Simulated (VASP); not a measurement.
A run of VASP 6.6.1:

INCAR

```
SYSTEM = HfSeS
PREC = Accurate
ENCUT = 400
EDIFF = 1E-6
ISMEAR = 0
SIGMA = 0.02
LREAL = .False.
LASPH = .True.
NELM = 120
ALGO = Normal
ISIF = 2
LWAVE = .False.
LCHARG = .False.
LDIPOL = .True.
IDIPOL = 3
DIPOL = 0.5 0.5 0.500
GGA = PE
IVDW = 12
NBANDS = 18
GGA_COMPAT = .False.
NELMDL = -8
```

Contents of KPOINTS:

```
Automatic mesh
0
Gamma
  9 9 1
  0 0 0
```

Contents of POSCAR:

```
HfSeS
1.0
    3.5050000000      0.0000000000      0.0000000000
   -1.7525000000      3.0354190403      0.0000000000
    0.0000000000      0.0000000000     32.0000000000
Hf S Se
1 1 1
Direct
    0.0000000000      0.0000000000      0.5025091259
    0.3333333333      0.6666666667      0.5508863729
    0.3333333333      0.6666666667      0.4466988729
```

Potentials or basis: VASP PAW PBE potentials, release 64 (Hf_pv, S, Se).

Launch:

```sh
$ cat potpaw_PBE.64/Hf_pv/POTCAR potpaw_PBE.64/S/POTCAR potpaw_PBE.64/Se/POTCAR > POTCAR
$ mpirun -np 1 vasp_std > vasp.out
```

Hardware: 1 thread of Intel Xeon 8481C, on a shared host.

Q: How long does it take, and how much memory?

A: Run time: 66 s on 1 thread of Intel Xeon 8481C, on a shared host, peak memory 0.35 GiB. Counts: scf iterations 27, k points 12.
